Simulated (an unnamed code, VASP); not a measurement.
# MgH4: VASP beside the unnamed code

Contents of INCAR:

```
SYSTEM = MgH4
PREC     = Accurate       ! precision mode
ENCUT    = 600            ! plane-wave cutoff, eV
EDIFF    = 1E-6           ! SCF threshold, eV
ISMEAR   = 0              ! smearing method
SIGMA    = 0.1            ! smearing width, eV
LREAL    = .False.        ! projectors in reciprocal space
LASPH    = .True.         ! aspherical terms in the spheres
NELM     = 100            ! most SCF steps
ALGO     = Normal         ! electronic algorithm
ISIF     = 3              ! what is computed and relaxed
LWAVE    = .False.        ! write WAVECAR
LCHARG   = .False.        ! write CHGCAR
GGA      = PE             ! functional
IBRION   = 2              ! ionic algorithm
NSW      = 90             ! ionic steps
EDIFFG   = -0.025         ! ionic threshold
```

The input KPOINTS:

```
regular mesh
0
Gamma
  12 12 12
  0 0 0
```

The input POSCAR:

```
MgH4
1.0
   -1.9081782115      1.9081782115      6.5888099254
    1.9081782115     -1.9081782115      6.5888099254
    1.9081782115      1.9081782115     -6.5888099254
Mg H
1 4
Direct
    0.0000000000      0.0000000000      0.0000000000
    0.1399649357      0.1399649357      0.0000000000
    0.8600350643      0.8600350643      0.0000000000
    0.5000000000      0.0000000000      0.5000000000
    0.0000000000      0.5000000000      0.5000000000
```

Input for the unnamed code:

```yaml
crystal:
  lattice:
    - [-1.9081782115, 1.9081782115, 6.5888099254]
    - [1.9081782115, -1.9081782115, 6.5888099254]
    - [1.9081782115, 1.9081782115, -6.5888099254]
  atoms:
    - { symbol: Mg, position: [0.0, 0.0, 0.0] }
    - { symbol: H, position: [0.1399649357, 0.1399649357, 0.0] }
    - { symbol: H, position: [0.8600350643, 0.8600350643, 0.0] }
    - { symbol: H, position: [0.5, 0.0, 0.5] }
    - { symbol: H, position: [0.0, 0.5, 0.5] }
basis:
  ecutwfc: 420
kpoints:
  mp_grid: { grid: [12, 12, 12] }
hamiltonian:
  xc: pbe
scf:
  occupations: { method: gaussian, width: 0.1 }
output:
  forces: true
  stress: true
  eigenvalues: true
relax:
  adjacent_minimum: "off"
  f_tol: 0.025
  max_steps: 70
  cell: { stress_tol: 0.12 }
```

Alike in both runs: task relaxation of cell and atoms; functional PBE; k mesh 12 × 12 × 12; occupations gaussian, width 0.1 eV; no spin polarisation.

|  | VASP | unnamed code |
| --- | --- | --- |
| version | VASP 6.6.1 | unnamed code |
| potentials or method | VASP PAW PBE potentials, release 64 (Mg, H), cutoff 600 eV | scalar-relativistic, plane waves, PAW |
| valence electrons in the cell | 6 | 14 |

VASP gave:

* gap on the k mesh at the Fermi level, each at its own relaxed structure (eV): none
* relaxed volume (Å³/atom): 19.14
* relaxed length of the cell vector where the two differ most (Å): 7.110

Task: What did the unnamed code give for the same quantities?

Result: gap on the k mesh at the Fermi level, each at its own relaxed structure (eV): none; relaxed volume (Å³/atom): 9.85; relaxed length of the cell vector where the two differ most (Å): 4.112.

A gap of «none» marks a metal or a gap that the smearing closes. VASP's potentials hold 6 valence electrons a cell and the unnamed code's 14, so a difference there can come from the potentials and not from the codes.

How long it took:

|  | VASP | unnamed code |
| --- | --- | --- |
| wall time | not given | 168 s |
| run on | 1 core | 2 threads |
| processor | Intel Xeon 8259CL | Arm Neoverse V1 |
| launch command | `mpirun -np 1 vasp_std > vasp.out` | `dft run input.yaml --threads 2 --pin off --max-ram 5120MiB --backend cpu --events-out ev --progress --plain --runs-dir out` |

Each time is that of a single run on a shared host, so it is rough. The unnamed code's time covers its whole relaxation, of 34 steps. The unnamed code was a development build. These times show the scale of the cost.
